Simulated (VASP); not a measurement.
A run of VASP 6.6.1 is set up as follows.

Contents of INCAR:

```
SYSTEM = Fe
PREC = Accurate ; ENCUT = 520
EDIFF = 1E-6 ; ISMEAR = -1
SIGMA = 0.1 ; LREAL = .FALSE.
LASPH = .TRUE. ; NELM = 60
ALGO = Normal ; ISIF = 2
LWAVE = .FALSE. ; LCHARG = .FALSE.
NBANDS = 24
```

The input KPOINTS:

```
regular mesh
0
G
  20 20 6
  0 0 0
```

POSCAR

```
Fe
1.0
    2.3972081792      0.0000000000      0.0000000000
   -1.1986040896      2.0760431813      0.0000000000
    0.0000000000      0.0000000000      7.7151118029
Fe
4
Direct
    1.0000000000      0.0000000000      0.0000000000
    1.0000000000      0.0000000000      0.5000000000
    0.3333333333      0.6666666667      0.2500000000
    0.6666666667      0.3333333333      0.7500000000
```

Potentials or basis: VASP PAW LDA potentials, release 64 (Fe).

Launch:

```bash
$ cat potpaw_LDA.64/Fe/POTCAR > POTCAR
$ mpirun -np 1 vasp_std > vasp.out
```

(1) Predict the pressure.

(2) Predict the band gap on the k mesh.

Answers

(1) -0.3 GPa.

(2) zero (bands 16 and 17 overlap by 1.87 eV).

Caveat: the run has no spin polarisation.

The LDA single point behind this (4 atoms in its input) needed 3.2 min of wall time on one MPI rank of Intel Xeon 8259CL. The host was shared, so the time is rough.
